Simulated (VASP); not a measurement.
# Be2Co (Fmmm) in VASP: notebook

Be2Co is run at these levels: PBE; tasks: single point.

All numbers are computed with VASP 6.6.1; they aren't measurements. Logs are shortened: lines on timing, memory, paths and dates and some standing lists are left out, and cuts for length are marked.

## (1) The cell of the first run

The structure is orthorhombic, space group Fmmm (No. 69). The conventional cell has a = 2.677 Å, b = 3.839 Å, c = 10.665 Å, α = 90.00°, β = 90.00°, γ = 90.00°. Be (site symmetry mm2) has 4 Co at 2.20 to 2.60 Å and 10 Be at 2.27 to 2.68 Å within 2.9 Å. Within 2.9 Å of Co (site symmetry mmm) lie 8 Be at 2.20 to 2.60 Å and 6 Co at 2.34 to 2.68 Å.

## (2) Single point, PBE, collinear spin, ferromagnetic start

Contents of INCAR:

```
SYSTEM = Be2Co
PREC = Accurate ; ENCUT = 600
EDIFF = 1E-6 ; ISMEAR = 0
SIGMA = 0.1 ; LREAL = .False.
LASPH = .True. ; NELM = 200
ALGO = Normal ; ISIF = 2
LWAVE = .False. ; LCHARG = .False.
ISPIN = 2 ; MAGMOM = -0.01 -0.01 1.35
LORBIT = 11 ; LMAXMIX = 4
GGA = PE ; ISYM = 0
NBANDS = 18 ; GGA_COMPAT = .False.
```

Contents of KPOINTS:

```
regular mesh
0
Gamma
  3 2 3
  0 0 0
```

Contents of POSCAR:

```
Be2Co
1.0
    0.0000000000      1.9194920000      5.3325430000
    1.3384940000      0.0000000000      5.3325430000
    1.3384940000      1.9194920000      0.0000000000
Be Co
2 1
Direct
    0.3360580000      0.3360580000      0.6639420000
    0.6639420000      0.6639420000      0.3360580000
    0.0000000000      0.0000000000      0.0000000000
```

Potentials or basis: VASP PAW PBE potentials, release 64 (Be, Co).

On the command line:

```bash
$ cat potpaw_PBE.64/Be/POTCAR potpaw_PBE.64/Co/POTCAR > POTCAR
$ mpirun -np 1 vasp_std > vasp.out
```

OUTCAR:

```text
SYSTEM = Be2Co
   PREC = Accurate
   ENCUT = 600
   EDIFF = 1E-6
   ISMEAR = 0
   LREAL = .False.
   LASPH = .True.
   NELM = 200
   ISIF = 2
   ISPIN = 2
   LORBIT = 11
   GGA = PE
   ISYM = 0

 ion  position               nearest neighbor table
   1  0.336  0.336  0.664-   3 2.20   3 2.20   2 2.27   2 2.27   3 2.60   3 2.60
   2  0.664  0.664  0.336-   3 2.20   3 2.20   1 2.27   1 2.27   3 2.60   3 2.60
   3  0.000  0.000  0.000-   2 2.20   2 2.20   1 2.20   1 2.20   1 2.60   2 2.60   2 2.60   1 2.60

IMPORTANT INFORMATION: All symmetrisations will be switched off!
NOSYMM: (Re-)initialisation of all symmetry stuff for point group C_1.

----------------------------------------------------------------------------------------

                                     Primitive cell

  volume of cell :      27.4010

  direct lattice vectors                    reciprocal lattice vectors
     0.000000000  1.919492000  5.332543000    -0.373554159  0.260485587  0.093763895
     1.338494000  0.000000000  5.332543000     0.373554159 -0.260485587  0.093763895
     1.338494000  1.919492000  0.000000000     0.373554159  0.260485587 -0.093763895

  length of vectors
     5.667491895  5.497961535  2.340088829     0.464959265  0.464959265  0.464959265

  position of ions in fractional coordinates (direct lattice)
     0.336058000  0.336058000  0.663942000
     0.663942000  0.663942000  0.336058000
     0.000000000  0.000000000  0.000000000

  ion indices of the primitive-cell ions
   primitive index   ion index
                 1           1
                 2           2
                 3           3

----------------------------------------------------------------------------------------

 KPOINTS: regular mesh

Automatic generation of k-mesh.
 Grid dimensions read from file:
 generate k-points for:    3    2    3

 Generating k-lattice:

  Cartesian coordinates                     Fractional coordinates (reciprocal lattice)
    -0.124518053  0.086828529  0.031254632     0.333333333  0.000000000  0.000000000
     0.186777079 -0.130242793  0.046881947     0.000000000  0.500000000  0.000000000
     0.124518053  0.086828529 -0.031254632     0.000000000  0.000000000  0.333333333

  Length of vectors
     0.154986422  0.232479633  0.154986422

  Shift w.r.t. Gamma in fractional coordinates (k-lattice)
     0.000000000  0.000000000  0.000000000

 -----------------------------------------------------------------------------
|                                                                             |
|           W    W    AA    RRRRR   N    N  II  N    N   GGGG   !!!           |
|           W    W   A  A   R    R  NN   N  II  NN   N  G    G  !!!           |
|           W    W  A    A  R    R  N N  N  II  N N  N  G       !!!           |
|           W WW W  AAAAAA  RRRRR   N  N N  II  N  N N  G  GGG   !            |
|           WW  WW  A    A  R   R   N   NN  II  N   NN  G    G                |
|           W    W  A    A  R    R  N    N  II  N    N   GGGG   !!!           |
|                                                                             |
|     Your reciprocal lattice and k-lattice belong to different lattice       |
|     classes:                                                                |
|                                                                             |
|        The reciprocal lattice is body-centered orthorhombic,                |
|        whereas your k-lattice is triclinic.                                 |
|                                                                             |
|     Results are often still useful ...                                      |
|                                                                             |
 -----------------------------------------------------------------------------

 WARNING: IBZKPT: internal override: KBLOWUP is changed to .FALSE.
      ... skipping the blow-up phase ...

 Subroutine IBZKPT returns following result:
 ===========================================

 Found     10 irreducible k-points:

 Following reciprocal coordinates:
            Coordinates               Weight
  0.000000  0.000000  0.000000      1.000000
  0.333333  0.000000  0.000000      2.000000
 -0.000000  0.500000 -0.000000      1.000000
  0.333333  0.500000 -0.000000      2.000000
 -0.000000 -0.000000  0.333333      2.000000
  0.333333  0.000000  0.333333      2.000000
 -0.333333 -0.000000  0.333333      2.000000
 -0.000000  0.500000  0.333333      2.000000
  0.333333  0.500000  0.333333      2.000000
 -0.333333  0.500000  0.333333      2.000000
   k-points           NKPTS =     10   k-points in BZ     NKDIM =     10   number of bands    NBANDS=     18
   number of dos      NEDOS =    301   number of ions     NIONS =      3
   total plane-waves  NPLWV =  46080
   dimension x,y,z NGX =    48 NGY =   48 NGZ =   20
   dimension x,y,z NGXF=    96 NGYF=   96 NGZF=   40
   ions per type =               2   1
   NGX,Y,Z   is equivalent  to a cutoff of  14.08, 14.51, 14.21 a.u.
   NGXF,Y,Z  is equivalent  to a cutoff of  28.16, 29.03, 28.42 a.u.
 SYSTEM =  Be2Co
   PREC   = accura    normal or accurate (medium, high low for compatibility)
   ISTART =      0    job   : 0-new  1-cont  2-samecut
   ICHARG =      2    charge: 1-file 2-atom 10-const
   ISPIN  =      2    spin polarized calculation?
   LNONCOLLINEAR =      F non collinear calculations
   LSORBIT =      F    spin-orbit coupling
   LASPH  =      T    aspherical Exc in radial PAW
   ENCUT  =  600.0 eV  44.10 Ry    6.64 a.u.  11.32 10.98  4.67*2*pi/ulx,y,z
   NELM   =    200;   NELMIN=  2; NELMDL= -5     # of ELM steps
   EDIFF  = 0.1E-05   stopping-criterion for ELM
   LREAL  =      F    real-space projection
   EDIFFG = 0.1E-04   stopping-criterion for IOM
   NSW    =      0    number of steps for IOM
   IBRION =     -1    ionic relax: 0-MD 1-quasi-New 2-CG
   NFREE  =      0    steps in history (QN), initial steepest desc. (CG)
   ISIF   =      2    stress and relaxation
   ISYM   =      0    0-nonsym 1-usesym 2-fastsym
   POTIM  = 0.5000    time-step for ionic-motion
   TEBEG  =    0.0;   TEEND  =   0.0 temperature during run
   PSTRESS=    0.0 pullay stress
   NELECT =      13.0000    total number of electrons
   NUPDOWN=      -1.0000    fix difference up-down
   EMIN   =  10.00;   EMAX   =-10.00  energy-range for DOS
   EFERMI =   0.00;   METHOD = LEGACY
   ISMEAR =     0;   SIGMA  =   0.10  broadening in eV -4-tet -1-fermi 0-gaus
   EFERMI_NEDOS =   21; number of points for ismear=-14 and -15
   IALGO  =     38    algorithm
   IMIX   =      4    mixing-type and parameters
     AMIX     =   0.40;   BMIX     =  1.00
     AMIX_MAG =   1.60;   BMIX_MAG =  1.00
  volume/ion in A,a.u.               =       9.13        61.64
  Fermi-wavevector in a.u.,A,eV,Ry     =   1.276831  2.412862 22.181560  1.630299
  Thomas-Fermi vector in A             =   2.409465
   LORBIT       =     11    0 simple, 1 ext, 2 COOP (PROOUT), +10 PAW based schemes
   GGA     = PE    functional components
   LHFCALC =     F    Hartree Fock is set to
   AEXX    =    0.0000 exact exchange contribution
   IVDW    =     0    specifies the selected vdW correction
   LEPSILON=     F    determine dielectric tensor
   LRPA    =     F    only Hartree local field effects (RPA)
 spin polarized calculation
 Gauss-broadening in eV      SIGMA  =   0.10
  energy-cutoff  :      600.00
  volume of cell :       27.40
 maximum number of plane-waves:       935
 NGX is ok and might be reduce to    48

 number of electron      12.9999999 magnetization       1.2224981

 Free energy of the ion-electron system (eV)
  ---------------------------------------------------
  ext. energy  EPLUGINS =         0.00000000
  ---------------------------------------------------
  free energy    TOTEN  =       -14.35988464 eV

  energy without entropy =      -14.34960308  energy(sigma->0) =      -14.35474386

 E-fermi :   7.9073     XC(G=0): -11.5995

 val. band max:        7.8407345332   @ k =  -0.0000  -0.0000   0.3333
 cond. band min:       7.9190042224   @ k =  -0.0000   0.5000  -0.0000
 fundamental gap:      0.0782696892
 Fermi energy:         7.9072719706

 spin component 1

 k-point     1 :       0.0000    0.0000    0.0000
  band No.  band energies     occupation
      1      -2.1848      1.00000
      2       1.5303      1.00000
      3       2.5800      1.00000
      4       4.5111      1.00000
      5       5.0950      1.00000
      6       6.2917      1.00000
[... 10 lines left out ...]
     17      30.9568      0.00000
     18      31.8315      0.00000
[... 169 lines left out ...]
 k-point    10 :      -0.3333    0.5000    0.3333
  band No.  band energies     occupation
      1       0.9378      1.00000
      2       1.8524      1.00000
      3       4.5731      1.00000
      4       4.7387      1.00000
      5       5.0300      1.00000
      6       6.4458      1.00000
[... 10 lines left out ...]
     17      27.5925      0.00000
     18      29.6924      0.00000
 Fermi energy:         7.9072719706

 spin component 2

 k-point     1 :       0.0000    0.0000    0.0000
  band No.  band energies     occupation
      1      -2.1379      1.00000
      2       1.7365      1.00000
      3       2.5364      1.00000
      4       5.6631      1.00000
      5       5.9419      1.00000
      6       7.5809      1.00000
[... 10 lines left out ...]
     17      31.0057      0.00000
     18      31.9284      0.00000
[... 169 lines left out ...]
 k-point    10 :      -0.3333    0.5000    0.3333
  band No.  band energies     occupation
      1       1.0227      1.00000
      2       1.9487      1.00000
      3       5.5221      1.00000
      4       5.7586      1.00000
      5       6.0623      1.00000
      6       7.3372      1.00000
[... 10 lines left out ...]
     17      27.6585      0.00000
     18      29.8523      0.00000

------------------------ aborting loop because EDIFF is reached ----------------------------------------

  FORCE on cell =-STRESS in cart. coord.  units (eV):
  Direction    XX          YY          ZZ          XY          YZ          ZX
  --------------------------------------------------------------------------------------
  -------------------------------------------------------------------------------------
  Total        0.3618346      0.1335925      0.1556860     -0.4190399      0.1354429     -0.4247527
  in kB       21.1569745      7.8113394      9.1031792    -24.5018482      7.9195353    -24.8358818
  external PRESSURE =      12.6904977 kB  Pullay stress =       0.0000000 kB

 VOLUME and BASIS-vectors are now :
 -----------------------------------------------------------------------------
  energy-cutoff  :      600.00
  volume of cell :       27.40
      direct lattice vectors                 reciprocal lattice vectors
     0.000000000  1.919492000  5.332543000    -0.373554159  0.260485587  0.093763895
     1.338494000  0.000000000  5.332543000     0.373554159 -0.260485587  0.093763895
     1.338494000  1.919492000  0.000000000     0.373554159  0.260485587 -0.093763895

 POSITION                                       TOTAL-FORCE (eV/Angst)
 -----------------------------------------------------------------------------------
      1.33849      1.91949      3.58409         0.062401     -0.026628     -0.165048
      1.33849      1.91949      7.08100        -0.062401      0.026627      0.165048
      0.00000      0.00000      0.00000         0.000001      0.000001     -0.000000
 -----------------------------------------------------------------------------------
    total drift:                                0.000001      0.000001     -0.000000

  FREE ENERGIE OF THE ION-ELECTRON SYSTEM (eV)
  ---------------------------------------------------
  free  energy   TOTEN  =       -14.3598846366 eV

  energy  without entropy=      -14.3496030764  energy(sigma->0) =      -14.35474386

 total charge

# of ion       s       p       d       tot
------------------------------------------
    1        0.402   0.652   0.000   1.054
    2        0.402   0.652   0.000   1.054
    3        0.522   0.641   7.342   8.505
--------------------------------------------------
tot          1.326   1.945   7.342  10.612

 magnetization (x)

# of ion       s       p       d       tot
------------------------------------------
    1       -0.004  -0.002   0.000  -0.007
    2       -0.004  -0.002   0.000  -0.007
    3        0.008  -0.001   1.211   1.218
--------------------------------------------------
tot         -0.000  -0.006   1.211   1.205
```

Run time: 27 s. Hardware: 1 thread of Intel Xeon (Emerald Rapids), shared host; peak memory 0.24 GiB.

What came out:

| Property | Result |
| --- | --- |
| Free energy | -14.3599 eV |
| Pressure | 1.3 GPa |
| Largest force | 0.178 eV/Å |
| Net moment | 1.22 μB per cell |
| Site moments | Be -0.01; Co +1.22 μB |
| Valence electrons inside the program's atomic spheres | Be 1.05; Co 8.51 |

Forces in eV/Å, atoms in the order of the input:
```
Be   0.062 -0.027 -0.165
Be  -0.062  0.027  0.165
Co   0.000  0.000  0.000
```

Stress tensor (GPa, compression positive):
```
 2.12 -2.45 -2.48
-2.45  0.78  0.79
-2.48  0.79  0.91
```

Levels at points of the mesh, in eV from the Fermi level:
Spin up:
```tsv
k point	band 5	band 6	band 7	band 8	band 9	band 10
(0.00, 0.00, 0.00)	-2.81	-1.62	-1.37	-1.04	8.93	11.36
(0.00, 0.50, 0.00)	-1.68	-1.48	-0.98	-0.27	3.91	4.52
```
Spin down:
```csv
k point,band 4,band 5,band 6,band 7,band 8,band 9
"(0.00, 0.00, 0.00)",-2.24,-1.97,-0.33,-0.07,0.37,8.95
"(0.00, 0.50, 0.00)",-3.00,-1.70,0.01,0.41,0.70,4.38
```

Caveat: the k points lie up to 0.97 Å⁻¹ apart, too coarse for converged energies, forces and pressures.

(Part 1 of 2 ends here.)
